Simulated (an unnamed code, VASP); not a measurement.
**Ti2O: VASP beside the unnamed code**

Contents of POSCAR:

```
Ti2O
1.0
    2.9193980238      0.0000000000      0.0000000000
   -1.4596990119      2.5282728524      0.0000000000
    0.0000000000      0.0000000000      4.7130000000
Ti O
2 1
Direct
    0.6666666667      0.3333333333      0.2787400000
    0.3333333333      0.6666666667      0.7212600000
    0.0000000000      0.0000000000      0.0000000000
```

INCAR.step1

```
  ALGO = Normal
  EDIFF = 1E-5
  ENCUT = 660
  GGA = PE
  GGA_COMPAT = False
  ISMEAR = 1
  LASPH = True
  LCHARG = False
  LREAL = False
  LWAVE = True
  NBANDS = 22
  NELM = 120
  PREC = Accurate
  SIGMA = 0.3
```

File INCAR.step2:

```
  ALGO = Normal
  EDIFF = 1E-6
  ENCUT = 660
  GGA_COMPAT = False
  ISIF = 2
  ISMEAR = 1
  ISTART = 1
  LASPH = True
  LCHARG = False
  LMIXTAU = True
  LREAL = False
  LWAVE = False
  METAGGA = R2SCAN
  NBANDS = 22
  NELM = 120
  PREC = Accurate
  SIGMA = 0.3
```

The input KPOINTS:

```
k-points
0
Gamma
  18 18 10
```

Input for the unnamed code:

```yaml
crystal:
  lattice:
    - [2.9193980238, 0.0, 0.0]
    - [-1.4596990119, 2.5282728524, 0.0]
    - [0.0, 0.0, 4.713]
  atoms:
    - { symbol: Ti, position: [0.6666666667, 0.3333333333, 0.27874] }
    - { symbol: Ti, position: [0.3333333333, 0.6666666667, 0.72126] }
    - { symbol: O, position: [0.0, 0.0, 0.0] }
basis:
  ecutwfc: 500
kpoints:
  mp_grid: { grid: [18, 18, 10] }
hamiltonian:
  xc: r2scan
scf:
  occupations: { method: cold, width: 0.3 }
output:
  forces: true
  stress: true
  eigenvalues: true
```

Alike in both runs: task single point; functional r2SCAN; k mesh 18 × 18 × 10; no spin polarisation.

```csv
,VASP,unnamed code
version,VASP 6.6.1,unnamed code
potentials or method,"VASP PAW PBE potentials, release 64 (Ti_sv, O)","scalar-relativistic, plane waves, PAW"
plane-wave cutoff (eV),660,500
occupations,"methfessel-paxton of order 1, width 0.3 eV","cold, width 0.3 eV"
valence electrons in the cell,30,30
```

The unnamed code gave:

| Quantity | Value |
| --- | --- |
| gap on the k mesh at the Fermi level (eV) | none |
| pressure (GPa) | 9.0 |
| traceless stress, the component that is largest in VASP (GPa) | 5.15 |
| rms of the force components (eV/Å) | 0.485 |

Problem. Estimate VASP's values.

Solution. gap on the k mesh at the Fermi level (eV): none; pressure (GPa): 10.0; traceless stress, the component that is largest in VASP (GPa): 5.23; rms of the force components (eV/Å): 0.472.

VASP's potentials were made for PBE, not for r2SCAN. Atom by atom the forces differ by 0.013 eV/Å (rms over components). A gap of «none» marks a metal or a gap that the smearing closes.

How long it took:

|  | VASP | unnamed code |
| --- | --- | --- |
| wall time | not given | 52 s |
| run on | 1 core | 1 thread |
| processor | Intel Xeon 6975P-C (Granite Rapids) | Intel Xeon at 2.5 GHz (Skylake/Cascade Lake) |
| launch command | `mpirun -np 1 vasp_std > vasp.out` | `dft run input.yaml --threads 1 --pin off --max-ram 2560MiB --backend cpu --events-out ev --progress --plain --runs-dir out` |

Each run was timed once on a shared host, so it is rough. A time includes anything else that the run computed. The unnamed code was a development build. These times show the scale of the cost.
